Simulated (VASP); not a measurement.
Si3N4, 42 atoms in the cell. It takes space group P6_3/m (No. 176, hexagonal). Conventional cell: a = 7.663 Å, b = 7.663 Å, c = 2.926 Å, α = 90.00°, β = 90.00°, γ = 120.00°. Si (site symmetry m) has 4 N at 1.74 to 1.75 Å within 2.3 Å. Within 2.3 Å of N (site symmetry -6) lie 3 Si at 1.74 Å. N (site symmetry m) has 3 Si at 1.75 Å within 2.3 Å. 

| Property | Result |
| --- | --- |
| Program | VASP 6.6.1 |
| Task | single point |
| Functional | PBE |
| Potentials or basis | VASP PAW PBE potentials, release 64 (Si, N) |
| Cutoff | 600 eV |
| k mesh | 1 × 1 × 4 |
| Occupations | gaussian, width 0.01 eV |
| Spin | no spin polarisation |
| Dipole correction | no |
| Further INCAR settings | LREAL = Auto; ALGO = Normal; EDIFF = 1e-06; NBANDS = 123 |

Potentials or basis: VASP PAW PBE potentials, release 64 (Si, N).

Command:

```console
$ cat potpaw_PBE.64/Si/POTCAR potpaw_PBE.64/N/POTCAR > POTCAR
$ mpirun -np 1 vasp_std > vasp.out
```

Hardware: 1 thread of Oxide Virtual Turin-like Processor (shared host).

Question: Estimate the wall time of this run.

Answer: Run time: 7.7 min on 1 thread of Oxide Virtual Turin-like Processor (shared host), peak memory 0.59 GiB. Counts: scf iterations 16, k points 3.
